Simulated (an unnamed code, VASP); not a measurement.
Two plane-wave programs on BN

```
B N
1.0
    -0.04167    1.81730    1.81730
     1.81730   -0.04167    1.81730
     1.81730    1.81730   -0.04167
B N
1 1
Direct
  0.00001 0.00001 0.00001
  0.24999 0.24999 0.24999
```

Change from the starting cell: epitaxial_111 strain +3.0%.

Alike in both runs: task single point; functional HSE06; k mesh 8 × 8 × 8; no spin polarisation.

```csv
,VASP,unnamed code
version,VASP 6.6.1,unnamed code
potentials or method,"VASP PAW PBE potentials, release 64 (B, N)","plane waves, PAW"
plane-wave cutoff (eV),520,420
occupations,"gaussian, width 0.01 eV",fixed
valence electrons in the cell,8,8
```

VASP gave:

```
gap on the k mesh at the Fermi level (eV)                     : 5.64
pressure (GPa)                                                : -22.7
traceless stress, the component that is largest in VASP (GPa) : 9.53
rms of the force components (eV/Å)                            : 0.017
```

Q: Estimate the unnamed code's values.

A: gap on the k mesh at the Fermi level (eV): 5.66; pressure (GPa): -23.0; traceless stress, the component that is largest in VASP (GPa): 9.45; rms of the force components (eV/Å): 0.013.

Atom by atom the forces differ by 0.005 eV/Å (rms over components). The unnamed code's warnings: stress exchange threshold loose, stress scf threshold loose.

How long it took:

- unnamed code: 18 s of wall time on 1 NVIDIA H100 GPU, with 2 threads of an AMD EPYC 7R13 (Zen 3).

Each run was timed once on a host shared with other jobs, which can slow it. A run may also have computed things that aren't shown. The unnamed code was a development build.
